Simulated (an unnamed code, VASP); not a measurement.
## Li3Au5 in VASP and in the unnamed code

The input INCAR:

```
  PREC = Accurate
  ENCUT = 600
  EDIFF = 1E-6
  ISMEAR = 0
  SIGMA = 0.1
  LREAL = F
  LASPH = T
  NELM = 100
  ALGO = Fast
  ISIF = 3
  LWAVE = F
  LCHARG = F
  GGA = PE
  IBRION = 2
  NSW = 100
  EDIFFG = -0.01
```

Contents of KPOINTS:

```
Automatic mesh
0
Gamma
  8 8 8
```

File POSCAR:

```
Li3Au5
1.0
   -3.1938385171      3.1938385171      3.1938385171
    3.1938385171     -3.1938385171      3.1938385171
    3.1938385171      3.1938385171     -3.1938385171
Li Au
3 5
Direct
    0.0000000000      0.5000000000      0.5000000000
    0.5000000000      0.0000000000      0.5000000000
    0.5000000000      0.5000000000      0.0000000000
    0.5000000000      0.5000000000      0.5000000000
    0.0000000000      0.0000000000      0.5000000000
    0.0000000000      0.5000000000      0.0000000000
    0.5000000000      0.0000000000      0.0000000000
    0.0000000000      0.0000000000      0.0000000000
```

Input for the unnamed code:

```yaml
crystal:
  lattice:
    - [-3.1938385171, 3.1938385171, 3.1938385171]
    - [3.1938385171, -3.1938385171, 3.1938385171]
    - [3.1938385171, 3.1938385171, -3.1938385171]
  atoms:
    - { symbol: Li, position: [0.0, 0.5, 0.5] }
    - { symbol: Li, position: [0.5, 0.0, 0.5] }
    - { symbol: Li, position: [0.5, 0.5, 0.0] }
    - { symbol: Au, position: [0.5, 0.5, 0.5] }
    - { symbol: Au, position: [0.0, 0.0, 0.5] }
    - { symbol: Au, position: [0.0, 0.5, 0.0] }
    - { symbol: Au, position: [0.5, 0.0, 0.0] }
    - { symbol: Au, position: [0.0, 0.0, 0.0] }
basis:
  ecutwfc: 420
kpoints:
  mp_grid: { grid: [8, 8, 8] }
hamiltonian:
  xc: pbe
scf:
  occupations: { method: gaussian, width: 0.1 }
output:
  forces: true
  stress: true
  eigenvalues: true
  write_density: true
  write_potential: true
  elf: true
  volumetric_format: npy
relax:
  adjacent_minimum: "off"
  f_tol: 0.01
  max_steps: 80
  cell: { stress_tol: 0.05 }
```

Alike in both runs: task relaxation of cell and atoms; functional PBE; k mesh 8 × 8 × 8; occupations gaussian, width 0.1 eV; no spin polarisation.

```csv
,VASP,unnamed code
version,VASP 6.6.1,unnamed code
potentials or method,"VASP PAW PBE potentials, release 64 (Li_sv, Au)","scalar-relativistic, plane waves, PAW"
plane-wave cutoff (eV),600,420
valence electrons in the cell,64,104
```

The unnamed code gave:

* gap on the k mesh at the Fermi level, each at its own relaxed structure (eV): none
* relaxed volume (Å³/atom): 16.37
* relaxed length of the cell vector where the two differ most in proportion (Å): 5.541

Q: What did VASP give for the same quantities?

A: gap on the k mesh at the Fermi level, each at its own relaxed structure (eV): none; relaxed volume (Å³/atom): 16.35; relaxed length of the cell vector where the two differ most in proportion (Å): 5.539.

A gap of «none» marks a metal or a gap that the smearing closes. VASP's potentials hold 64 valence electrons a cell and the unnamed code's 104, so a difference there can come from the potentials and not from the codes.

Spin-orbit coupling is off throughout. Noted on VASP's run: the cutoff is under 1.25 times that of the potentials, so the pressure is a little rough.

Cost of the runs:

|  | VASP | unnamed code |
| --- | --- | --- |
| wall time | not given | 39 s |
| run on | 1 core | 1 thread |
| processor | Intel Xeon 6975P-C (Granite Rapids) | Intel Xeon at 2.8 GHz (Skylake/Cascade Lake) |
| launch command | `mpirun -np 1 vasp_std > vasp.out` | `dft run input.yaml --threads 1 --pin off --max-ram 2560MiB --backend cpu --events-out ev --progress --plain --runs-dir out` |

Each time is that of a single run on a host shared with other jobs, which can slow it. The unnamed code's time covers its whole relaxation, of 4 steps. The unnamed code was a development build.
